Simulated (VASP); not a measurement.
The system is BaHg.

```
Ba Hg
1.0
     4.17876    0.00000    0.00000
     0.00000    4.17876    0.00000
     0.00000    0.00000    4.17876
Ba Hg
1 1
Direct
  0.00000 0.00000 0.00000
  0.50000 0.50000 0.50000
```

* Program: VASP 6.6.1
* Task: relaxation of cell and atoms
* Functional: PBEsol
* Potentials or basis: VASP PAW PBE potentials, release 64 (Ba_sv, Hg)
* Cutoff: 500 eV
* k mesh: 10 × 10 × 10
* Occupations: gaussian, width 0.02 eV
* Spin: no spin polarisation

At the start: pressure -1.3 GPa; volume 36.48 Å³/atom.

Task: How do energy, volume and symmetry change on relaxing?

Result: Over 3 steps the energy falls by 8.1 meV/atom and the volume is 34.62 Å³/atom (-5.1 %); space group Pm-3m (No. 221, to 0.1 Å) before and after.

Step by step:
```csv
step,energy change (eV),largest force (eV/Å),pressure (GPa),volume (Å³)
1,0.0000,0.0000,-1.31,72.97
2,-0.0156,0.0000,-0.25,69.86
3,-0.0161,0.0000,0.00,69.25
```

Final structure:
```
Ba Hg
1.0
     4.10643    0.00000    0.00000
     0.00000    4.10643    0.00000
     0.00000    0.00000    4.10643
Ba Hg
1 1
Direct
  0.00000 0.00000 0.00000
  0.50000 0.50000 0.50000
```

Caveat: the PAW data sets were made with another functional, which shifts forces and pressure a little.

Time and hardware: the PBEsol cell relaxation behind this (2 atoms in its input) took 1.7 min on one MPI rank of Intel Xeon 8481C. Command: `mpirun -np 1 vasp_std > vasp.out`. The host was shared with other jobs.
